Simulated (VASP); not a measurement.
# K2Os (Fm-3m) in VASP: notebook

K2Os is run at these levels: PBE; tasks: single point.

Program: VASP 6.6.1. These are calculated values, not measurements. Logs are shortened: lines on timing, memory, paths and dates and some standing lists are left out, and cuts for length are marked.

**1. The cell of the first run**

It takes space group Fm-3m (No. 225, cubic). The conventional cell has a = 7.907 Å, b = 7.907 Å, c = 7.907 Å, α = 90.00°, β = 90.00°, γ = 90.00°. K (site symmetry -43m) has 4 Os at 3.42 Å and 6 K at 3.95 Å within 4.5 Å. Within 4.5 Å of Os (site symmetry m-3m) lie 8 K at 3.42 Å.

The cell was generated, and may not be a known phase.

**2. Single point, PBE, collinear spin**

INCAR reads:

```
PREC = Accurate ; ENCUT = 600
EDIFF = 1E-6 ; ISMEAR = 0
SIGMA = 0.1 ; LREAL = False
LASPH = True ; NELM = 200
ALGO = Normal ; ISIF = 2
LWAVE = False ; LCHARG = False
ISPIN = 2 ; MAGMOM = 0 0 1
LORBIT = 11 ; LMAXMIX = 4
GGA = PE ; NBANDS = 24
GGA_COMPAT = False
```

KPOINTS reads:

```
regular mesh
0
Gamma
  4 4 4
```

POSCAR reads:

```
K2Os
1.0
    0.0000000000      3.9534463804      3.9534463804
    3.9534463804      0.0000000000      3.9534463804
    3.9534463804      3.9534463804      0.0000000000
K Os
2 1
Direct
    0.2500000000      0.2500000000      0.2500000000
    0.7500000000      0.7500000000      0.7500000000
    0.0000000000      0.0000000000      0.0000000000
```

Potentials or basis: VASP PAW PBE potentials, release 64 (K_sv, Os).

Launch:

```
$ cat potpaw_PBE.64/K_sv/POTCAR potpaw_PBE.64/Os/POTCAR > POTCAR
$ mpirun -np 1 vasp_std > vasp.out
```

OUTCAR:

```text
PREC = Accurate
   ENCUT = 600
   EDIFF = 1E-6
   ISMEAR = 0
   LREAL = False
   LASPH = True
   NELM = 200
   ISIF = 2
   ISPIN = 2
   LORBIT = 11
   GGA = PE

 ion  position               nearest neighbor table
   1  0.250  0.250  0.250-   3 3.42   3 3.42   3 3.42   3 3.42
   2  0.750  0.750  0.750-   3 3.42   3 3.42   3 3.42   3 3.42
   3  0.000  0.000  0.000-   2 3.42   2 3.42   2 3.42   1 3.42   2 3.42   1 3.42   1 3.42   1 3.42

  LATTYP: Found a face centered cubic cell.
 ALAT       =     7.9068927608

  Lattice vectors:

 A1 = (   0.0000000000,   3.9534463804,   3.9534463804)
 A2 = (   3.9534463804,   0.0000000000,   3.9534463804)
 A3 = (   3.9534463804,   3.9534463804,   0.0000000000)

Analysis of symmetry for initial positions (statically):
=====================================================================
 Subroutine PRICEL returns:
 Original cell was already a primitive cell.

 Routine SETGRP: Setting up the symmetry group for a
 face centered cubic supercell.

 Subroutine GETGRP returns: Found 48 space group operations
 (whereof 48 operations were pure point group operations)
 out of a pool of 48 trial point group operations.

The static configuration has the point symmetry O_h .

Analysis of symmetry for dynamics (positions and initial velocities):
=====================================================================
 Subroutine PRICEL returns:
 Original cell was already a primitive cell.

 Routine SETGRP: Setting up the symmetry group for a
 face centered cubic supercell.

 Subroutine GETGRP returns: Found 48 space group operations
 (whereof 48 operations were pure point group operations)
 out of a pool of 48 trial point group operations.

The dynamic configuration has the point symmetry O_h .

Analysis of structural, dynamic, and magnetic symmetry:
=====================================================================
 Subroutine PRICEL returns:
 Original cell was already a primitive cell.

 Routine SETGRP: Setting up the symmetry group for a
 face centered cubic supercell.

 Subroutine GETGRP returns: Found 48 space group operations
 (whereof 48 operations were pure point group operations)
 out of a pool of 48 trial point group operations.

The overall configuration has the point symmetry O_h .

 Subroutine INISYM returns: Found 48 space group operations
 (whereof 48 operations are pure point group operations),
 and found     1 'primitive' translations

----------------------------------------------------------------------------------------

                                     Primitive cell

  volume of cell :     123.5827

  direct lattice vectors                    reciprocal lattice vectors
     0.000000000  3.953446380  3.953446380    -0.126471932  0.126471932  0.126471932
     3.953446380  0.000000000  3.953446380     0.126471932 -0.126471932  0.126471932
     3.953446380  3.953446380  0.000000000     0.126471932  0.126471932 -0.126471932

  length of vectors
     5.591017489  5.591017489  5.591017489     0.219055811  0.219055811  0.219055811

  position of ions in fractional coordinates (direct lattice)
     0.250000000  0.250000000  0.250000000
     0.750000000  0.750000000  0.750000000
     0.000000000  0.000000000  0.000000000

  ion indices of the primitive-cell ions
   primitive index   ion index
                 1           1
                 2           2
                 3           3

----------------------------------------------------------------------------------------

 KPOINTS: regular mesh

Automatic generation of k-mesh.
 Grid dimensions read from file:
 generate k-points for:    4    4    4

 Generating k-lattice:

  Cartesian coordinates                     Fractional coordinates (reciprocal lattice)
    -0.031617983  0.031617983  0.031617983     0.250000000  0.000000000  0.000000000
     0.031617983 -0.031617983  0.031617983     0.000000000  0.250000000  0.000000000
     0.031617983  0.031617983 -0.031617983     0.000000000  0.000000000  0.250000000

  Length of vectors
     0.054763953  0.054763953  0.054763953

  Shift w.r.t. Gamma in fractional coordinates (k-lattice)
     0.000000000  0.000000000  0.000000000

 Subroutine IBZKPT returns following result:
 ===========================================

 Found      8 irreducible k-points:

 Following reciprocal coordinates:
            Coordinates               Weight
  0.000000  0.000000  0.000000      1.000000
  0.250000  0.000000  0.000000      8.000000
  0.500000  0.000000  0.000000      4.000000
  0.250000  0.250000  0.000000      6.000000
  0.500000  0.250000  0.000000     24.000000
 -0.250000  0.250000  0.000000     12.000000
  0.500000  0.500000  0.000000      3.000000
 -0.250000  0.500000  0.250000      6.000000
   k-points           NKPTS =      8   k-points in BZ     NKDIM =      8   number of bands    NBANDS=     24
   number of dos      NEDOS =    301   number of ions     NIONS =      3
   total plane-waves  NPLWV = 110592
   dimension x,y,z NGX =    48 NGY =   48 NGZ =   48
   dimension x,y,z NGXF=    96 NGYF=   96 NGZF=   96
   ions per type =               2   1
   NGX,Y,Z   is equivalent  to a cutoff of  14.27, 14.27, 14.27 a.u.
   NGXF,Y,Z  is equivalent  to a cutoff of  28.55, 28.55, 28.55 a.u.
 SYSTEM =  unknown system
   PREC   = accura    normal or accurate (medium, high low for compatibility)
   ISTART =      0    job   : 0-new  1-cont  2-samecut
   ICHARG =      2    charge: 1-file 2-atom 10-const
   ISPIN  =      2    spin polarized calculation?
   LNONCOLLINEAR =      F non collinear calculations
   LSORBIT =      F    spin-orbit coupling
   LASPH  =      T    aspherical Exc in radial PAW
   ENCUT  =  600.0 eV  44.10 Ry    6.64 a.u.  11.17 11.17 11.17*2*pi/ulx,y,z
   NELM   =    200;   NELMIN=  2; NELMDL= -5     # of ELM steps
   EDIFF  = 0.1E-05   stopping-criterion for ELM
   LREAL  =      F    real-space projection
   EDIFFG = 0.1E-04   stopping-criterion for IOM
   NSW    =      0    number of steps for IOM
   IBRION =     -1    ionic relax: 0-MD 1-quasi-New 2-CG
   NFREE  =      0    steps in history (QN), initial steepest desc. (CG)
   ISIF   =      2    stress and relaxation
   ISYM   =      2    0-nonsym 1-usesym 2-fastsym
   POTIM  = 0.5000    time-step for ionic-motion
   TEBEG  =    0.0;   TEEND  =   0.0 temperature during run
   PSTRESS=    0.0 pullay stress
   NELECT =      26.0000    total number of electrons
   NUPDOWN=      -1.0000    fix difference up-down
   EMIN   =  10.00;   EMAX   =-10.00  energy-range for DOS
   EFERMI =   0.00;   METHOD = LEGACY
   ISMEAR =     0;   SIGMA  =   0.10  broadening in eV -4-tet -1-fermi 0-gaus
   EFERMI_NEDOS =   21; number of points for ismear=-14 and -15
   IALGO  =     38    algorithm
   IMIX   =      4    mixing-type and parameters
     AMIX     =   0.40;   BMIX     =  1.00
     AMIX_MAG =   1.60;   BMIX_MAG =  1.00
  volume/ion in A,a.u.               =      41.19       277.99
  Fermi-wavevector in a.u.,A,eV,Ry     =   0.973674  1.839976 12.898873  0.948040
  Thomas-Fermi vector in A             =   2.104072
   LORBIT       =     11    0 simple, 1 ext, 2 COOP (PROOUT), +10 PAW based schemes
   GGA     = PE    functional components
   LHFCALC =     F    Hartree Fock is set to
   AEXX    =    0.0000 exact exchange contribution
   IVDW    =     0    specifies the selected vdW correction
   LEPSILON=     F    determine dielectric tensor
   LRPA    =     F    only Hartree local field effects (RPA)
 spin polarized calculation
 Gauss-broadening in eV      SIGMA  =   0.10
  energy-cutoff  :      600.00
  volume of cell :      123.58
 maximum number of plane-waves:      4156
 NGX is ok and might be reduce to    48

 number of electron      26.0000001 magnetization       2.0437532

 Free energy of the ion-electron system (eV)
  ---------------------------------------------------
  ext. energy  EPLUGINS =         0.00000000
  ---------------------------------------------------
  free energy    TOTEN  =        -7.95742882 eV

  energy without entropy =       -7.92716699  energy(sigma->0) =       -7.94229790

 E-fermi :   0.6827     XC(G=0):  -7.3237

 val. band max:        0.6641362067   @ k =   0.2500   0.2500   0.0000
 cond. band min:       0.7116519951   @ k =   0.5000   0.0000   0.0000
 fundamental gap:      0.0475157884
 Fermi energy:         0.6826931478

 spin component 1

 k-point     1 :       0.0000    0.0000    0.0000
  band No.  band energies     occupation
      1     -30.3543      1.00000
      2     -30.3158      1.00000
      3     -13.9266      1.00000
      4     -13.9266      1.00000
      5     -13.9266      1.00000
      6     -13.7756      1.00000
[... 16 lines left out ...]
     23       7.8498      0.00000
     24       8.2247      0.00000

 k-point     2 :       0.2500    0.0000    0.0000
  band No.  band energies     occupation
      1     -30.3485      1.00000
      2     -30.3213      1.00000
      3     -13.9082      1.00000
      4     -13.9056      1.00000
      5     -13.9056      1.00000
      6     -13.8085      1.00000
[... 16 lines left out ...]
     23       7.0924      0.00000
     24       7.4415      0.00000

 k-point     3 :       0.5000    0.0000    0.0000
  band No.  band energies     occupation
      1     -30.3348      1.00000
      2     -30.3346      1.00000
      3     -13.8717      1.00000
      4     -13.8590      1.00000
      5     -13.8548      1.00000
      6     -13.8548      1.00000
[... 16 lines left out ...]
     23       6.3654      0.00000
     24       7.1627      0.00000
[... 82 lines left out ...]
 k-point     7 :       0.5000    0.5000    0.0000
  band No.  band energies     occupation
      1     -30.3408      1.00000
      2     -30.3283      1.00000
      3     -13.9900      1.00000
      4     -13.9482      1.00000
      5     -13.9482      1.00000
      6     -13.7600      1.00000
[... 16 lines left out ...]
     23       7.6506      0.00000
     24       7.6506      0.00000

 k-point     8 :      -0.2500    0.5000    0.2500
  band No.  band energies     occupation
      1     -30.3346      1.00000
      2     -30.3346      1.00000
      3     -13.9756      1.00000
      4     -13.9628      1.00000
      5     -13.8553      1.00000
      6     -13.8553      1.00000
[... 16 lines left out ...]
     23       6.9049      0.00000
     24       7.7191      0.00000
 Fermi energy:         0.6826931478

 spin component 2

 k-point     1 :       0.0000    0.0000    0.0000
  band No.  band energies     occupation
      1     -30.3574      1.00000
      2     -30.3186      1.00000
      3     -13.9332      1.00000
      4     -13.9332      1.00000
      5     -13.9332      1.00000
      6     -13.7817      1.00000
[... 16 lines left out ...]
     23       7.8590      0.00000
     24       8.3378      0.00000

 k-point     2 :       0.2500    0.0000    0.0000
  band No.  band energies     occupation
      1     -30.3515      1.00000
      2     -30.3241      1.00000
      3     -13.9153      1.00000
      4     -13.9122      1.00000
      5     -13.9122      1.00000
      6     -13.8140      1.00000
[... 16 lines left out ...]
     23       7.0875      0.00000
     24       7.5550      0.00000

 k-point     3 :       0.5000    0.0000    0.0000
  band No.  band energies     occupation
      1     -30.3377      1.00000
      2     -30.3375      1.00000
      3     -13.8766      1.00000
      4     -13.8669      1.00000
      5     -13.8611      1.00000
      6     -13.8611      1.00000
[... 16 lines left out ...]
     23       6.3431      0.00000
     24       7.2200      0.00000
[... 82 lines left out ...]
 k-point     7 :       0.5000    0.5000    0.0000
  band No.  band energies     occupation
      1     -30.3438      1.00000
      2     -30.3312      1.00000
      3     -13.9959      1.00000
      4     -13.9560      1.00000
      5     -13.9560      1.00000
      6     -13.7656      1.00000
[... 16 lines left out ...]
     23       7.7101      0.00000
     24       7.7101      0.00000

 k-point     8 :      -0.2500    0.5000    0.2500
  band No.  band energies     occupation
      1     -30.3375      1.00000
      2     -30.3375      1.00000
      3     -13.9810      1.00000
      4     -13.9710      1.00000
      5     -13.8620      1.00000
      6     -13.8620      1.00000
[... 16 lines left out ...]
     23       7.0054      0.00000
     24       7.7000      0.00000

------------------------ aborting loop because EDIFF is reached ----------------------------------------

  FORCE on cell =-STRESS in cart. coord.  units (eV):
  Direction    XX          YY          ZZ          XY          YZ          ZX
  --------------------------------------------------------------------------------------
  -------------------------------------------------------------------------------------
  Total        0.0631240      0.0631240      0.0631240     -0.0000000     -0.0000000      0.0000000
  in kB        0.8183660      0.8183660      0.8183660     -0.0000000     -0.0000000      0.0000000
  external PRESSURE =       0.8183660 kB  Pullay stress =       0.0000000 kB

 VOLUME and BASIS-vectors are now :
 -----------------------------------------------------------------------------
  energy-cutoff  :      600.00
  volume of cell :      123.58
      direct lattice vectors                 reciprocal lattice vectors
     0.000000000  3.953446380  3.953446380    -0.126471932  0.126471932  0.126471932
     3.953446380  0.000000000  3.953446380     0.126471932 -0.126471932  0.126471932
     3.953446380  3.953446380  0.000000000     0.126471932  0.126471932 -0.126471932

 POSITION                                       TOTAL-FORCE (eV/Angst)
 -----------------------------------------------------------------------------------
      1.97672      1.97672      1.97672         0.000000     -0.000000      0.000000
      5.93017      5.93017      5.93017        -0.000000     -0.000000     -0.000000
      0.00000      0.00000      0.00000         0.000000      0.000000      0.000000
 -----------------------------------------------------------------------------------
    total drift:                               -0.000000     -0.000000      0.000000

  FREE ENERGIE OF THE ION-ELECTRON SYSTEM (eV)
  ---------------------------------------------------
  free  energy   TOTEN  =        -7.9574288163 eV

  energy  without entropy=       -7.9271669909  energy(sigma->0) =       -7.94229790

 total charge

# of ion       s       p       d       tot
------------------------------------------
    1        1.972   5.562   0.038   7.573
    2        1.972   5.562   0.038   7.573
    3        0.708   0.018   5.980   6.706
--------------------------------------------------
tot          4.652  11.143   6.056  21.851

 magnetization (x)

# of ion       s       p       d       tot
------------------------------------------
    1       -0.005   0.004  -0.000  -0.001
    2       -0.005   0.004  -0.000  -0.001
    3        0.051  -0.007   1.962   2.005
--------------------------------------------------
tot          0.040   0.001   1.962   2.003
```

Wall time 73 s (1 thread of Intel Xeon 8481C, shared host); peak memory 0.42 GiB.

What came out:

```
Free energy                                           : -7.9574 eV
Pressure                                              : 0.1 GPa
Net moment                                            : 2.04 μB per cell
Site moments                                          : K -0.00; Os +2.00 μB
Valence electrons inside the program's atomic spheres : K 7.57; Os 6.71
```

Levels at points of the mesh, in eV from the Fermi level:
Spin up:
| k point | band 10 | band 11 | band 12 | band 13 | band 14 | band 15 | band 16 | band 17 | band 18 | band 19 |
| --- | --- | --- | --- | --- | --- | --- | --- | --- | --- | --- |
| (0.00, 0.00, 0.00) | -1.35 | -1.35 | -1.35 | -1.01 | -1.01 | 2.12 | 2.12 | 2.12 | 4.00 | 4.71 |
| (0.50, 0.00, 0.00) | -1.42 | -1.35 | -1.35 | -0.96 | -0.96 | 0.03 | 2.53 | 2.53 | 4.61 | 4.80 |
| (0.50, 0.50, 0.00) | -1.59 | -1.31 | -1.31 | -1.18 | -0.81 | 0.16 | 2.39 | 2.39 | 2.76 | 4.44 |
Spin down:
```tsv
k point	band 10	band 11	band 12	band 13	band 14	band 15
(0.00, 0.00, 0.00)	-0.36	-0.36	0.16	0.16	0.17	2.27
(0.50, 0.00, 0.00)	-0.32	-0.32	-0.05	0.05	0.19	0.19
(0.50, 0.50, 0.00)	-0.67	-0.23	-0.09	0.23	0.25	0.25
```

Caveat: spin-orbit coupling is left out, which moves the levels of the heavy elements.

[end of part 1 of 2]
